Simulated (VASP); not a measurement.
Au, 2 atoms in the cell. The structure is monoclinic, space group C2/c (No. 15). Conventional cell: a = 2.954 Å, b = 5.005 Å, c = 4.789 Å, α = 90.00°, β = 92.65°, γ = 90.00°. Within 3.6 Å of Au (site symmetry 2) lie 12 Au at 2.76 to 3.09 Å.  This cell differs from its parent crystal: strained and its atoms moved.

| Item | Value |
| --- | --- |
| Program | VASP 6.6.1 |
| Task | single point |
| Functional | PBE |
| Potentials or basis | VASP PAW PBE potentials, release 64 (Au) |
| Cutoff | 520 eV |
| k mesh | 14 × 14 × 8 |
| Occupations | gaussian, width 0.1 eV |
| Spin | no spin polarisation |
| Dipole correction | no |
| Further INCAR settings | ALGO = Fast; EDIFF = 1e-06; NBANDS = 18 |

Potentials or basis: VASP PAW PBE potentials, release 64 (Au).

Command:

```console
$ cat potpaw_PBE.64/Au/POTCAR > POTCAR
$ mpirun -np 1 vasp_std > vasp.out
```

Hardware: 1 thread of Intel(R) Xeon(R) Platinum 8488C (Sapphire Rapids), with other jobs on the host.

**Question.** Estimate the wall time of this run.

**Answer.** Wall time 2.6 min on 1 thread of Intel(R) Xeon(R) Platinum 8488C (Sapphire Rapids) (shared host), peak memory 0.33 GiB. Counts: scf iterations 12, k points 429.
